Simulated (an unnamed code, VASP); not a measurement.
# NbAs: VASP beside the unnamed code

```
CELL_PARAMETERS angstrom
-1.72585 1.72585 5.84000
1.72585 -1.72585 5.84000
1.72585 1.72585 -5.84000
ATOMIC_POSITIONS crystal
Nb 0.75000 0.75000 0.00000
Nb 0.50000 0.00000 0.50000
As 0.16600 0.16600 0.00000
As 0.91600 0.41600 0.50000
```

Alike in both runs: task single point; functional LDA; k mesh 15 × 15 × 15; occupations fermi-dirac, width 0.08 eV; no spin polarisation.

|  | VASP | unnamed code |
| --- | --- | --- |
| version | VASP 6.6.1 | unnamed code |
| potentials or method | VASP PAW LDA potentials, release 64 (Nb_sv, As), cutoff 520 eV | all-electron LAPW, scalar-relativistic |

|  | VASP | unnamed code | unnamed code less VASP |
| --- | --- | --- | --- |
| pressure (GPa) | -5.2 | -5.5 | -0.31 |
| traceless stress, the component that is largest in VASP (GPa) | 0.95 | 1.01 | +0.060 |
| rms of the force components (eV/Å) | 0.159 | 0.157 | -0.0022 |

LDA's correlation is that of Perdew and Zunger in VASP and of Perdew and Wang (1992) in the unnamed code. Atom by atom the forces differ by 0.002 eV/Å (rms over components). The unnamed code ran all-electron here, and VASP with PAW potentials.

Time and hardware:

|  | VASP | unnamed code |
| --- | --- | --- |
| wall time | not given | 13 min |
| run on | 1 core | 1 thread |
| processor | Intel Xeon Platinum 8259CL (Skylake/Cascade Lake) | Intel Xeon Platinum 8259CL (Skylake/Cascade Lake) |
| launch command | `mpirun -np 1 vasp_std > vasp.out` | `dft run input.yaml --threads 1 --pin off --max-ram 4096MiB --backend cpu --events-out ev --progress --plain --runs-dir out` |

Each run was timed once on a shared host, so it is rough. A time includes anything else that the run computed. The unnamed code was a development build. These times show the scale of the cost.
